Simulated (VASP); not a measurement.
# BeZn2Te3 (P6_3mc) in VASP: single point with PBE

Aim: the single point of BeZn2Te3 with PBE.

Program: VASP 6.6.1. These are calculated values, not measurements. Logs are shortened: lines on timing, memory, paths and dates and some standing lists are left out, and cuts for length are marked.

## 1. The cell of the first run

The structure is hexagonal, space group P6_3mc (No. 186). Conventional cell: a = 4.236 Å, b = 4.236 Å, c = 21.005 Å, α = 90.00°, β = 90.00°, γ = 120.00°. Be (site symmetry 3m) has 4 Te at 2.46 to 2.56 Å within 3.3 Å. Within 3.5 Å of Zn (site symmetry 3m) lie 4 Te at 2.64 to 2.67 Å. Within 3.5 Å of Zn (site symmetry 3m) lie 4 Te at 2.64 to 2.66 Å. Within 3.3 Å of Te (site symmetry 3m) lie 1 Be at 2.46 Å and 3 Zn at 2.64 Å. Te (site symmetry 3m) has 3 Be at 2.56 Å and 1 Zn at 2.67 Å within 3.4 Å. Within 3.5 Å of Te (site symmetry 3m) lie 4 Zn at 2.64 to 2.66 Å.

## 2. Single point, PBE

The input, INCAR:

```
ALGO     = Normal         # electronic algorithm
EDIFF    = 1E-6           # SCF threshold, eV
ENCUT    = 520            # plane-wave cutoff, eV
GGA      = PE             # functional
ISIF     = 2              # what is computed and relaxed
ISMEAR   = 0              # smearing method
LASPH    = T              # aspherical terms in the spheres
LCHARG   = F              # write CHGCAR
LREAL    = F              # projectors in reciprocal space
LWAVE    = F              # write WAVECAR
NBANDS   = 56             # bands
NELM     = 80             # most SCF steps
PREC     = Accurate       # precision mode
SIGMA    = 0.02           # smearing width, eV
```

The input, KPOINTS:

```
k-points
0
Gamma
  6 6 2
```

The input, POSCAR:

```
BeZn2Te3
1.0
    4.2362614434      0.0000000000      0.0000000000
   -2.1181307217      3.6687100270      0.0000000000
    0.0000000000      0.0000000000     21.0053735610
Be Zn Te
2 4 6
Direct
    0.3333333333      0.6666666667      0.0019057857
    0.6666666667      0.3333333333      0.5019057857
    0.3333333333      0.6666666667      0.3392168948
    0.3333333333      0.6666666667      0.6659947951
    0.6666666667      0.3333333333      0.1659947951
    0.6666666667      0.3333333333      0.8392168948
    0.3333333333      0.6666666667      0.1191295674
    0.3333333333      0.6666666667      0.4662709249
    0.3333333333      0.6666666667      0.7924820222
    0.6666666667      0.3333333333      0.2924820222
    0.6666666667      0.3333333333      0.6191295674
    0.6666666667      0.3333333333      0.9662709249
```

Potentials or basis: VASP PAW PBE potentials, release 64 (Be, Zn, Te).

Run with:

```
$ cat potpaw_PBE.64/Be/POTCAR potpaw_PBE.64/Zn/POTCAR potpaw_PBE.64/Te/POTCAR > POTCAR
$ mpirun -np 1 vasp_std > vasp.out
```

OUTCAR:

```text
EDIFF = 1E-6
   ENCUT = 520
   GGA = PE
   ISIF = 2
   ISMEAR = 0
   LASPH = T
   LREAL = F
   NELM = 80
   PREC = Accurate

 ion  position               nearest neighbor table
   1  0.333  0.667  0.002-   7 2.46  12 2.56  12 2.56  12 2.56
   2  0.667  0.333  0.502-  11 2.46   8 2.56   8 2.56   8 2.56
   3  0.333  0.667  0.339-  10 2.64  10 2.64  10 2.64   8 2.67
   4  0.333  0.667  0.666-  11 2.64  11 2.64  11 2.64   9 2.66
   5  0.667  0.333  0.166-   7 2.64   7 2.64   7 2.64  10 2.66
   6  0.667  0.333  0.839-   9 2.64   9 2.64   9 2.64  12 2.67
   7  0.333  0.667  0.119-   1 2.46   5 2.64   5 2.64   5 2.64
   8  0.333  0.667  0.466-   2 2.56   2 2.56   2 2.56   3 2.67
   9  0.333  0.667  0.792-   6 2.64   6 2.64   6 2.64   4 2.66
  10  0.667  0.333  0.292-   3 2.64   3 2.64   3 2.64   5 2.66
  11  0.667  0.333  0.619-   2 2.46   4 2.64   4 2.64   4 2.64
  12  0.667  0.333  0.966-   1 2.56   1 2.56   1 2.56   6 2.67

  LATTYP: Found a hexagonal cell.
 ALAT       =     4.2362614434
 C/A-ratio  =     4.9584695944

  Lattice vectors:

 A1 = (   4.2362614434,   0.0000000000,   0.0000000000)
 A2 = (  -2.1181307217,   3.6687100270,   0.0000000000)
 A3 = (   0.0000000000,   0.0000000000,  21.0053735610)

Analysis of symmetry for initial positions (statically):
=====================================================================
 Subroutine PRICEL returns:
 Original cell was already a primitive cell.

 Routine SETGRP: Setting up the symmetry group for a
 hexagonal supercell.

 Subroutine GETGRP returns: Found 12 space group operations
 (whereof  6 operations were pure point group operations)
 out of a pool of 24 trial point group operations.

The static configuration has the point symmetry C_3v.
 The point group associated with its full space group is C_6v.

Analysis of symmetry for dynamics (positions and initial velocities):
=====================================================================
 Subroutine PRICEL returns:
 Original cell was already a primitive cell.

 Routine SETGRP: Setting up the symmetry group for a
 hexagonal supercell.

 Subroutine GETGRP returns: Found 12 space group operations
 (whereof  6 operations were pure point group operations)
 out of a pool of 24 trial point group operations.

The dynamic configuration has the point symmetry C_3v.
 The point group associated with its full space group is C_6v.

 Subroutine INISYM returns: Found 12 space group operations
 (whereof  6 operations are pure point group operations),
 and found     1 'primitive' translations

----------------------------------------------------------------------------------------

                                     Primitive cell

  volume of cell :     326.4574

  direct lattice vectors                    reciprocal lattice vectors
     4.236261443  0.000000000  0.000000000     0.236057197  0.136287686  0.000000000
    -2.118130722  3.668710027  0.000000000     0.000000000  0.272575372  0.000000000
     0.000000000  0.000000000 21.005373561     0.000000000  0.000000000  0.047606866

  length of vectors
     4.236261443  4.236261443 21.005373561     0.272575372  0.272575372  0.047606866

  position of ions in fractional coordinates (direct lattice)
     0.333333333  0.666666667  0.001905786
     0.666666667  0.333333333  0.501905786
     0.333333333  0.666666667  0.339216895
     0.333333333  0.666666667  0.665994795
     0.666666667  0.333333333  0.165994795
     0.666666667  0.333333333  0.839216895
     0.333333333  0.666666667  0.119129567
     0.333333333  0.666666667  0.466270925
     0.333333333  0.666666667  0.792482022
     0.666666667  0.333333333  0.292482022
     0.666666667  0.333333333  0.619129567
     0.666666667  0.333333333  0.966270925

  ion indices of the primitive-cell ions
   primitive index   ion index
                 1           1
                 2           2
                 3           3
                 4           4
                 5           5
                 6           6
                 7           7
                 8           8
                 9           9
                10          10
                11          11
                12          12

----------------------------------------------------------------------------------------

 KPOINTS: k-points

Automatic generation of k-mesh.
 Grid dimensions read from file:
 generate k-points for:    6    6    2

 Generating k-lattice:

  Cartesian coordinates                     Fractional coordinates (reciprocal lattice)
     0.039342866  0.022714614  0.000000000     0.166666667  0.000000000  0.000000000
     0.000000000  0.045429229  0.000000000     0.000000000  0.166666667  0.000000000
     0.000000000  0.000000000  0.023803433     0.000000000  0.000000000  0.500000000

  Length of vectors
     0.045429229  0.045429229  0.023803433

  Shift w.r.t. Gamma in fractional coordinates (k-lattice)
     0.000000000  0.000000000  0.000000000

 Subroutine IBZKPT returns following result:
 ===========================================

 Found     14 irreducible k-points:

 Following reciprocal coordinates:
            Coordinates               Weight
  0.000000  0.000000  0.000000      1.000000
  0.166667  0.000000  0.000000      6.000000
  0.333333  0.000000  0.000000      6.000000
  0.500000  0.000000  0.000000      3.000000
  0.166667  0.166667  0.000000      6.000000
  0.333333  0.166667  0.000000     12.000000
  0.333333  0.333333  0.000000      2.000000
  0.000000  0.000000  0.500000      1.000000
  0.166667  0.000000  0.500000      6.000000
  0.333333  0.000000  0.500000      6.000000
  0.500000  0.000000  0.500000      3.000000
  0.166667  0.166667  0.500000      6.000000
  0.333333  0.166667  0.500000     12.000000
  0.333333  0.333333  0.500000      2.000000
   k-points           NKPTS =     14   k-points in BZ     NKDIM =     14   number of bands    NBANDS=     56
   number of dos      NEDOS =    301   number of ions     NIONS =     12
   total plane-waves  NPLWV = 163840
   dimension x,y,z NGX =    32 NGY =   32 NGZ =  160
   dimension x,y,z NGXF=    64 NGYF=   64 NGZF=  320
   ions per type =               2   4   6
   NGX,Y,Z   is equivalent  to a cutoff of  12.56, 12.56, 12.66 a.u.
   NGXF,Y,Z  is equivalent  to a cutoff of  25.12, 25.12, 25.33 a.u.
 SYSTEM =  unknown system
   PREC   = accura    normal or accurate (medium, high low for compatibility)
   ISTART =      0    job   : 0-new  1-cont  2-samecut
   ICHARG =      2    charge: 1-file 2-atom 10-const
   ISPIN  =      1    spin polarized calculation?
   LNONCOLLINEAR =      F non collinear calculations
   LSORBIT =      F    spin-orbit coupling
   LASPH  =      T    aspherical Exc in radial PAW
   ENCUT  =  520.0 eV  38.22 Ry    6.18 a.u.   7.88  7.88 39.06*2*pi/ulx,y,z
   NELM   =     80;   NELMIN=  2; NELMDL= -5     # of ELM steps
   EDIFF  = 0.1E-05   stopping-criterion for ELM
   LREAL  =      F    real-space projection
   EDIFFG = 0.1E-04   stopping-criterion for IOM
   NSW    =      0    number of steps for IOM
   IBRION =     -1    ionic relax: 0-MD 1-quasi-New 2-CG
   NFREE  =      0    steps in history (QN), initial steepest desc. (CG)
   ISIF   =      2    stress and relaxation
   ISYM   =      2    0-nonsym 1-usesym 2-fastsym
   POTIM  = 0.5000    time-step for ionic-motion
   TEBEG  =    0.0;   TEEND  =   0.0 temperature during run
   PSTRESS=    0.0 pullay stress
   NELECT =      88.0000    total number of electrons
   NUPDOWN=      -1.0000    fix difference up-down
   EMIN   =  10.00;   EMAX   =-10.00  energy-range for DOS
   EFERMI =   0.00;   METHOD = LEGACY
   ISMEAR =     0;   SIGMA  =   0.02  broadening in eV -4-tet -1-fermi 0-gaus
   EFERMI_NEDOS =   21; number of points for ismear=-14 and -15
   IALGO  =     38    algorithm
   IMIX   =      4    mixing-type and parameters
     AMIX     =   0.40;   BMIX     =  1.00
     AMIX_MAG =   1.60;   BMIX_MAG =  1.00
  volume/ion in A,a.u.               =      27.20       183.59
  Fermi-wavevector in a.u.,A,eV,Ry     =   1.057532  1.998446 15.216403  1.118374
  Thomas-Fermi vector in A             =   2.192808
   LORBIT       =      0    0 simple, 1 ext, 2 COOP (PROOUT), +10 PAW based schemes
   GGA     = PE    functional components
   LHFCALC =     F    Hartree Fock is set to
   AEXX    =    0.0000 exact exchange contribution
   IVDW    =     0    specifies the selected vdW correction
   LEPSILON=     F    determine dielectric tensor
   LRPA    =     F    only Hartree local field effects (RPA)
 non-spin polarized calculation
 Gauss-broadening in eV      SIGMA  =   0.02
  energy-cutoff  :      520.00
  volume of cell :      326.46
 maximum number of plane-waves:      8838
 NGX is ok and might be reduce to    32
   NGX = 15   NGY = 15   NGZ = 79

 number of electron      88.0000012 magnetization

 Free energy of the ion-electron system (eV)
  ---------------------------------------------------
  ext. energy  EPLUGINS =         0.00000000
  ---------------------------------------------------
  free energy    TOTEN  =       -35.54583757 eV

  energy without entropy =      -35.54583757  energy(sigma->0) =      -35.54583757

 E-fermi :   3.7108     XC(G=0):  -8.8509

 val. band max:        3.5923573318   @ k =   0.0000   0.0000   0.0000
 cond. band min:       5.1650565735   @ k =   0.0000   0.0000   0.0000
 fundamental gap:      1.5726992417
 Fermi energy:         3.7108268011

 k-point     1 :       0.0000    0.0000    0.0000
  band No.  band energies     occupation
      1      -8.3119      2.00000
      2      -8.1735      2.00000
      3      -8.0470      2.00000
      4      -7.7254      2.00000
      5      -7.5375      2.00000
      6      -7.3385      2.00000
[... 815 lines left out ...]
     55       9.1980      0.00000
     56       9.1982      0.00000

------------------------ aborting loop because EDIFF is reached ----------------------------------------

  FORCE on cell =-STRESS in cart. coord.  units (eV):
  Direction    XX          YY          ZZ          XY          YZ          ZX
  --------------------------------------------------------------------------------------
  -------------------------------------------------------------------------------------
  Total        0.2264179      0.2264179      0.2001790      0.0000000      0.0000000     -0.0000000
  in kB        1.1112067      1.1112067      0.9824323      0.0000000      0.0000000     -0.0000000
  external PRESSURE =       1.0682819 kB  Pullay stress =       0.0000000 kB

 VOLUME and BASIS-vectors are now :
 -----------------------------------------------------------------------------
  energy-cutoff  :      520.00
  volume of cell :      326.46
      direct lattice vectors                 reciprocal lattice vectors
     4.236261443  0.000000000  0.000000000     0.236057197  0.136287686  0.000000000
    -2.118130722  3.668710027  0.000000000     0.000000000  0.272575372  0.000000000
     0.000000000  0.000000000 21.005373561     0.000000000  0.000000000  0.047606866

 POSITION                                       TOTAL-FORCE (eV/Angst)
 -----------------------------------------------------------------------------------
     -0.00000      2.44581      0.04003        -0.000000      0.000000     -0.008581
      2.11813      1.22290     10.54272        -0.000000      0.000000     -0.008581
     -0.00000      2.44581      7.12538        -0.000000     -0.000000      0.001110
     -0.00000      2.44581     13.98947        -0.000000     -0.000000     -0.001102
      2.11813      1.22290      3.48678         0.000000      0.000000     -0.001102
      2.11813      1.22290     17.62806         0.000000      0.000000      0.001110
     -0.00000      2.44581      2.50236        -0.000000     -0.000000     -0.005265
     -0.00000      2.44581      9.79419        -0.000000      0.000000      0.012538
     -0.00000      2.44581     16.64638         0.000000      0.000000      0.001299
      2.11813      1.22290      6.14369        -0.000000     -0.000000      0.001299
      2.11813      1.22290     13.00505        -0.000000      0.000000     -0.005265
      2.11813      1.22290     20.29688        -0.000000      0.000000      0.012538
 -----------------------------------------------------------------------------------
    total drift:                                0.000000      0.000001     -0.001453

  FREE ENERGIE OF THE ION-ELECTRON SYSTEM (eV)
  ---------------------------------------------------
  free  energy   TOTEN  =       -35.5458375685 eV

  energy  without entropy=      -35.5458375685  energy(sigma->0) =      -35.54583757
```

Wall time 4.1 min (1 thread of AMD EPYC 9R45 (Zen 5), shared host); peak memory 0.51 GiB.

What came out:

```
Free energy            : -35.5458 eV
Pressure               : 0.1 GPa
Largest force          : 0.013 eV/Å
Band gap on the k mesh : 1.57 eV, direct
```

Forces on the atoms (eV/Å):
```
Be   0.000  0.000 -0.009
Be   0.000  0.000 -0.009
Zn   0.000  0.000  0.001
Zn   0.000  0.000 -0.001
Zn   0.000  0.000 -0.001
Zn   0.000  0.000  0.001
Te   0.000  0.000 -0.005
Te   0.000  0.000  0.013
Te   0.000  0.000  0.001
Te   0.000  0.000  0.001
Te   0.000  0.000 -0.005
Te   0.000  0.000  0.013
```

Levels at points of the mesh, in eV from the valence-band top:
| k point | band 40 | band 41 | band 42 | band 43 | band 44 | band 45 | band 46 | band 47 | band 48 | band 49 |
| --- | --- | --- | --- | --- | --- | --- | --- | --- | --- | --- |
| (0.00, 0.00, 0.00) | -0.30 | -0.18 | -0.18 | 0.00 | 0.00 | 1.57 | 1.83 | 2.11 | 2.26 | 2.62 |
| (0.50, 0.00, 0.00) | -1.73 | -1.47 | -1.46 | -1.25 | -0.96 | 1.67 | 2.01 | 2.11 | 2.33 | 2.39 |
| (0.00, 0.00, 0.50) | -0.51 | -0.07 | -0.07 | -0.07 | -0.07 | 1.84 | 1.84 | 2.29 | 2.29 | 2.48 |
| (0.50, 0.00, 0.50) | -1.75 | -1.67 | -1.67 | -1.07 | -1.07 | 1.92 | 1.92 | 2.19 | 2.19 | 2.58 |

Caveat: spin-orbit coupling is left out, which moves the levels of the heavy elements. A k mesh can miss the band edges.
